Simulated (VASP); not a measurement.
# MgZrH4: single point with PBE

The system is MgZrH4.

```
Mg Zr H
1.0
     4.30930    0.00000    0.00000
     0.00000    4.30930    0.00000
     0.00000    0.00000    2.85252
Mg Zr H
1 1 4
Direct
  0.00000 0.00000 0.00000
  0.50000 0.50000 0.00000
  0.64107 0.00000 0.50000
  0.35893 0.00000 0.50000
  0.00000 0.35893 0.50000
  0.00000 0.64107 0.50000
```

The cell was generated, and may not be a known phase.

- Program: VASP 6.6.1
- Task: single point
- Functional: PBE
- Potentials or basis: VASP PAW PBE potentials, release 64 (Mg, Zr_sv, H)
- Cutoff: 600 eV
- k mesh: 3 × 3 × 3
- Occupations: gaussian, width 0.15 eV
- Spin: no spin polarisation
- Dipole correction: no
- Further INCAR settings: ALGO = Normal; EDIFF = 1e-06; NBANDS = 18

- Pressure: 0.1 GPa
- Largest force: 0.007 eV/Å
- Band gap on the k mesh: zero (bands 9 and 10 overlap by 1.06 eV)

Forces on the atoms (eV/Å):
```
Mg   0.000  0.000  0.000
Zr   0.000  0.000  0.000
H   -0.007  0.000  0.000
H    0.007  0.000  0.000
H    0.000  0.007  0.000
H    0.000 -0.007  0.000
```

Levels at points of the mesh, in eV from the Fermi level:
```tsv
k point	band 6	band 7	band 8	band 9	band 10	band 11	band 12	band 13
(0.00, 0.00, 0.00)	-7.04	-2.14	-2.12	-2.12	-0.15	3.24	3.29	3.43
```

Run time: 7.9 s on 1 thread of AMD EPYC 7R13 Processor (Zen 3), on a shared host, peak memory 0.14 GiB.

Caveat: the k points lie up to 0.73 Å⁻¹ apart, too coarse for converged energies and pressures of a metal.
